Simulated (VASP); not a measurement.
# SiGeH in VASP: single point with PBE+D3(BJ)

Aim: the single point of SiGeH with PBE+D3(BJ).

Everything below comes from runs of VASP 6.6.1. Logs are shortened: lines on timing, memory, paths and dates and some standing lists are left out, and cuts for length are marked.

### Step 1. The cell of the first run

The cell holds a slab with vacuum, 3 atoms: a = 3.921 Å, b = 3.921 Å, c = 16.088 Å, α = 90.00°, β = 90.00°, γ = 120.00°.

### Step 2. Single point, PBE+D3(BJ), collinear spin, ferromagnetic start

INCAR

```
SYSTEM = SiGeH
  PREC = Accurate
  ENCUT = 410
  EDIFF = 1E-6
  ISMEAR = 0
  SIGMA = 0.1
  LREAL = .FALSE.
  LASPH = .TRUE.
  NELM = 200
  ALGO = Normal
  ISIF = 2
  LWAVE = .FALSE.
  LCHARG = .FALSE.
  ISPIN = 2
  MAGMOM = 0 0 1
  LORBIT = 11
  LDIPOL = .TRUE.
  IDIPOL = 3
  DIPOL = 0.5 0.5 0.295
  GGA = PE
  IVDW = 12
  NBANDS = 20
  GGA_COMPAT = .FALSE.
  NELMDL = -8
```

KPOINTS

```
Automatic mesh
0
G
  9 9 1
  0 0 0
```

POSCAR

```
SiGeH
1.0
    3.9206508983      0.0000000000      0.0000000000
   -1.9603254491      3.3953832773      0.0000000000
    0.0000000000      0.0000000000     16.0880098198
Si Ge H
1 1 1
Direct
    0.3333333333      0.6666666667      0.2851819381
    0.6666666667      0.3333333333      0.2486323694
    0.3333333333      1.0000000000      0.3499671064
```

Potentials or basis: VASP PAW PBE potentials, release 64 (Si, Ge_d, H).

Run with:

```bash
$ cat potpaw_PBE.64/Si/POTCAR potpaw_PBE.64/Ge_d/POTCAR potpaw_PBE.64/H/POTCAR > POTCAR
$ mpirun -np 1 vasp_std > vasp.out
```

OUTCAR:

```text
SYSTEM = SiGeH
   PREC = Accurate
   ENCUT = 410
   EDIFF = 1E-6
   ISMEAR = 0
   LREAL = .FALSE.
   LASPH = .TRUE.
   NELM = 200
   ISIF = 2
   ISPIN = 2
   LORBIT = 11
   GGA = PE
   IVDW = 12
   NELMDL = -8
 IVDW          = 12

 ion  position               nearest neighbor table
   1  0.333  0.667  0.285-   3 1.67   2 2.34   2 2.34   2 2.34
   2  0.667  0.333  0.249-   1 2.34   1 2.34   1 2.34
   3  0.333  0.000  0.350-   1 1.67

  LATTYP: Found a hexagonal cell.
 ALAT       =     3.9206508983
 C/A-ratio  =     4.1034027862

  Lattice vectors:

 A1 = (   3.9206508983,   0.0000000000,   0.0000000000)
 A2 = (  -1.9603254491,   3.3953832773,   0.0000000000)
 A3 = (   0.0000000000,   0.0000000000,  16.0880098198)

Analysis of symmetry for initial positions (statically):
=====================================================================
 Subroutine PRICEL returns:
 Original cell was already a primitive cell.

 Routine SETGRP: Setting up the symmetry group for a
 hexagonal supercell.

 Subroutine GETGRP returns: Found  1 space group operations
 (whereof  1 operations were pure point group operations)
 out of a pool of 24 trial point group operations.

The static configuration has the point symmetry C_1 .

Analysis of symmetry for dynamics (positions and initial velocities):
=====================================================================
 Subroutine PRICEL returns:
 Original cell was already a primitive cell.

 Routine SETGRP: Setting up the symmetry group for a
 hexagonal supercell.

 Subroutine GETGRP returns: Found  1 space group operations
 (whereof  1 operations were pure point group operations)
 out of a pool of 24 trial point group operations.

The dynamic configuration has the point symmetry C_1 .

Analysis of structural, dynamic, and magnetic symmetry:
=====================================================================
 Subroutine PRICEL returns:
 Original cell was already a primitive cell.

 Routine SETGRP: Setting up the symmetry group for a
 hexagonal supercell.

 Subroutine GETGRP returns: Found  1 space group operations
 (whereof  1 operations were pure point group operations)
 out of a pool of 24 trial point group operations.

The overall configuration has the point symmetry C_1 .

 Subroutine INISYM returns: Found  1 space group operations
 (whereof  1 operations are pure point group operations),
 and found     1 'primitive' translations

----------------------------------------------------------------------------------------

                                     Primitive cell

  volume of cell :     214.1654

  direct lattice vectors                    reciprocal lattice vectors
     3.920650898  0.000000000  0.000000000     0.255059689  0.147258780  0.000000000
    -1.960325449  3.395383277  0.000000000     0.000000000  0.294517561  0.000000000
     0.000000000  0.000000000 16.088009820     0.000000000  0.000000000  0.062158092

  length of vectors
     3.920650898  3.920650898 16.088009820     0.294517561  0.294517561  0.062158092

  position of ions in fractional coordinates (direct lattice)
     0.333333333  0.666666667  0.285181938
     0.666666667  0.333333333  0.248632369
     0.333333333  0.000000000  0.349967106

  ion indices of the primitive-cell ions
   primitive index   ion index
                 1           1
                 2           2
                 3           3

----------------------------------------------------------------------------------------

 KPOINTS: Automatic mesh

Automatic generation of k-mesh.
 Grid dimensions read from file:
 generate k-points for:    9    9    1

 Generating k-lattice:

  Cartesian coordinates                     Fractional coordinates (reciprocal lattice)
     0.028339965  0.016362087  0.000000000     0.111111111  0.000000000  0.000000000
     0.000000000  0.032724173  0.000000000     0.000000000  0.111111111  0.000000000
     0.000000000  0.000000000  0.062158092     0.000000000  0.000000000  1.000000000

  Length of vectors
     0.032724173  0.032724173  0.062158092

  Shift w.r.t. Gamma in fractional coordinates (k-lattice)
     0.000000000  0.000000000  0.000000000

 Subroutine IBZKPT returns following result:
 ===========================================

 Found     41 irreducible k-points:

 Following reciprocal coordinates:
            Coordinates               Weight
  0.000000  0.000000  0.000000      1.000000
  0.111111 -0.000000  0.000000      2.000000
  0.000000  0.111111  0.000000      2.000000
 -0.111111  0.111111  0.000000      2.000000
  0.222222 -0.000000  0.000000      2.000000
  0.000000  0.222222  0.000000      2.000000
[... 16 lines left out ...]
  0.333333  0.111111  0.000000      2.000000
 -0.111111  0.444444  0.000000      2.000000
 [... further k-points ...]
   k-points           NKPTS =     41   k-points in BZ     NKDIM =     41   number of bands    NBANDS=     20
   number of dos      NEDOS =    301   number of ions     NIONS =      3
   total plane-waves  NPLWV =  84672
   dimension x,y,z NGX =    28 NGY =   28 NGZ =  108
   dimension x,y,z NGXF=    56 NGYF=   56 NGZF=  216
   ions per type =               1   1   1
   NGX,Y,Z   is equivalent  to a cutoff of  11.87, 11.87, 11.16 a.u.
   NGXF,Y,Z  is equivalent  to a cutoff of  23.75, 23.75, 22.32 a.u.
 SYSTEM =  SiGeH
   PREC   = accura    normal or accurate (medium, high low for compatibility)
   ISTART =      0    job   : 0-new  1-cont  2-samecut
   ICHARG =      2    charge: 1-file 2-atom 10-const
   ISPIN  =      2    spin polarized calculation?
   LNONCOLLINEAR =      F non collinear calculations
   LSORBIT =      F    spin-orbit coupling
   LASPH  =      T    aspherical Exc in radial PAW
   ENCUT  =  410.0 eV  30.13 Ry    5.49 a.u.   6.47  6.47 26.56*2*pi/ulx,y,z
   NELM   =    200;   NELMIN=  2; NELMDL= -8     # of ELM steps
   EDIFF  = 0.1E-05   stopping-criterion for ELM
   LREAL  =      F    real-space projection
   EDIFFG = 0.1E-04   stopping-criterion for IOM
   NSW    =      0    number of steps for IOM
   IBRION =     -1    ionic relax: 0-MD 1-quasi-New 2-CG
   NFREE  =      0    steps in history (QN), initial steepest desc. (CG)
   ISIF   =      2    stress and relaxation
   ISYM   =      2    0-nonsym 1-usesym 2-fastsym
   POTIM  = 0.5000    time-step for ionic-motion
   TEBEG  =    0.0;   TEEND  =   0.0 temperature during run
   PSTRESS=    0.0 pullay stress
   NELECT =      19.0000    total number of electrons
   NUPDOWN=      -1.0000    fix difference up-down
   EMIN   =  10.00;   EMAX   =-10.00  energy-range for DOS
   EFERMI =   0.00;   METHOD = LEGACY
   ISMEAR =     0;   SIGMA  =   0.10  broadening in eV -4-tet -1-fermi 0-gaus
   EFERMI_NEDOS =   21; number of points for ismear=-14 and -15
   IALGO  =     38    algorithm
   IMIX   =      4    mixing-type and parameters
     AMIX     =   0.40;   BMIX     =  1.00
     AMIX_MAG =   1.60;   BMIX_MAG =  1.00
  volume/ion in A,a.u.               =      71.39       481.75
  Fermi-wavevector in a.u.,A,eV,Ry     =   0.730146  1.379776  7.253441  0.533113
  Thomas-Fermi vector in A             =   1.822043
   LORBIT       =     11    0 simple, 1 ext, 2 COOP (PROOUT), +10 PAW based schemes
   GGA     = PE    functional components
   LHFCALC =     F    Hartree Fock is set to
   AEXX    =    0.0000 exact exchange contribution
   IVDW    =    12    specifies the selected vdW correction
   LEPSILON=     F    determine dielectric tensor
   LRPA    =     F    only Hartree local field effects (RPA)
 spin polarized calculation
 Gauss-broadening in eV      SIGMA  =   0.10
  energy-cutoff  :      410.00
  volume of cell :      214.17
 maximum number of plane-waves:      4085
 NGX is ok and might be reduce to    28
   NGX = 13   NGY = 13   NGZ = 53

 dipolmoment           0.000000      0.000000     -0.000814 electrons x Angstroem

 number of electron      18.9999993 magnetization       0.0002466

 dipolmoment           0.000000      0.000000      0.017725 electrons x Angstroem

 Free energy of the ion-electron system (eV)
  ---------------------------------------------------
  ext. energy  EPLUGINS =         0.00000000
  ---------------------------------------------------
  free energy    TOTEN  =       -11.25602338 eV

  energy without entropy =      -11.24788958  energy(sigma->0) =      -11.25195648

 E-fermi :  -2.0073     XC(G=0):  -2.8853

 val. band max:       -2.0593104671   @ k =   0.1111   0.2222   0.0000
 cond. band min:      -2.0021869760   @ k =  -0.3333   0.4444   0.0000
 fundamental gap:      0.0571234911
 Fermi energy:        -2.0072658494

 spin component 1

 k-point     1 :       0.0000    0.0000    0.0000
  band No.  band energies     occupation
      1     -26.9625      1.00000
      2     -26.9461      1.00000
      3     -26.9142      1.00000
      4     -26.8857      1.00000
      5     -26.8645      1.00000
      6     -14.3267      1.00000
[... 12 lines left out ...]
     19       5.2706      0.00000
[... 513 lines left out ...]
      4     -26.8799      1.00000
      5     -26.8654      1.00000
      6     -12.5304      1.00000
[... 12 lines left out ...]
     19       6.2299      0.00000
     20       6.6552      0.00000

 [... further k-points ...]

 spin component 2

 k-point     1 :       0.0000    0.0000    0.0000
  band No.  band energies     occupation
      1     -26.9625      1.00000
      2     -26.9461      1.00000
      3     -26.9142      1.00000
      4     -26.8857      1.00000
      5     -26.8645      1.00000
      6     -14.3266      1.00000
[... 12 lines left out ...]
     19       5.2711      0.00000
[... 513 lines left out ...]
      4     -26.8799      1.00000
      5     -26.8654      1.00000
      6     -12.5303      1.00000
[... 12 lines left out ...]
     19       6.2261      0.00000
     20       6.6585      0.00000

 [... further k-points ...]

------------------------ aborting loop because EDIFF is reached ----------------------------------------

 vacuum level on the upper side and lower side of the slab       (xc-potential included)         0.113        -0.119

 Edisp (eV)   -0.35009

 E8    (eV) :    -0.1526

  FORCE on cell =-STRESS in cart. coord.  units (eV):
  Direction    XX          YY          ZZ          XY          YZ          ZX
  --------------------------------------------------------------------------------------
  -------------------------------------------------------------------------------------
  Total       0.20905     1.14495     0.43788     0.49337    -0.98872     0.63034
  in kB       1.56391     8.56539     3.27580     3.69090    -7.39666     4.71557
  external pressure =        4.47 kB  Pullay stress =        0.00 kB

 VOLUME and BASIS-vectors are now :
 -----------------------------------------------------------------------------
  energy-cutoff  :      410.00
  volume of cell :      214.17
      direct lattice vectors                 reciprocal lattice vectors
     3.920650898  0.000000000  0.000000000     0.255059689  0.147258780  0.000000000
    -1.960325449  3.395383277  0.000000000     0.000000000  0.294517561  0.000000000
     0.000000000  0.000000000 16.088009820     0.000000000  0.000000000  0.062158092

 POSITION                                       TOTAL-FORCE (eV/Angst)
 -----------------------------------------------------------------------------------
     -0.00000      2.26359      4.58801        -0.674604      0.096302      0.909675
      1.96033      1.13179      4.00000         0.045305      0.544212     -0.914938
      1.30688      0.00000      5.63027         0.629299     -0.640514      0.005263
 -----------------------------------------------------------------------------------
    total drift:                               -0.000037     -0.000019      0.002667

  FREE ENERGIE OF THE ION-ELECTRON SYSTEM (eV)
  ---------------------------------------------------
  free  energy   TOTEN  =       -11.6061167575 eV

  energy  without entropy=      -11.5979829572  energy(sigma->0) =      -11.60204986

 vacuum level on the upper side and lower side of the slab         2.162         1.921

 total charge

# of ion       s       p       d       tot
------------------------------------------
    1        0.757   0.900   0.000   1.657
    2        1.176   1.219  10.029  12.424
    3        0.489   0.013   0.000   0.502
--------------------------------------------------
tot          2.422   2.133  10.029  14.584

 magnetization (x)

# of ion       s       p       d       tot
------------------------------------------
    1        0.000   0.000   0.000   0.000
    2        0.000   0.000   0.000   0.000
    3        0.000   0.000   0.000   0.000
--------------------------------------------------
tot          0.000   0.000   0.000   0.000
```

Wall time 8.7 min (1 thread of Intel Xeon 6975P-C, shared host); peak memory 0.47 GiB.

What came out:

| Quantity | Value |
| --- | --- |
| Free energy | -11.6061 eV |
| Largest force | 1.137 eV/Å |
| Net moment | 0.00 μB per cell |
| Valence electrons inside the program's atomic spheres | Si 1.66; Ge 12.42; H 0.50 |
| Dispersion energy per atom | -0.117 eV |

Forces in eV/Å, atoms in the order of the input:
```
Si  -0.675  0.096  0.910
Ge   0.045  0.544 -0.915
H    0.629 -0.641  0.005
```
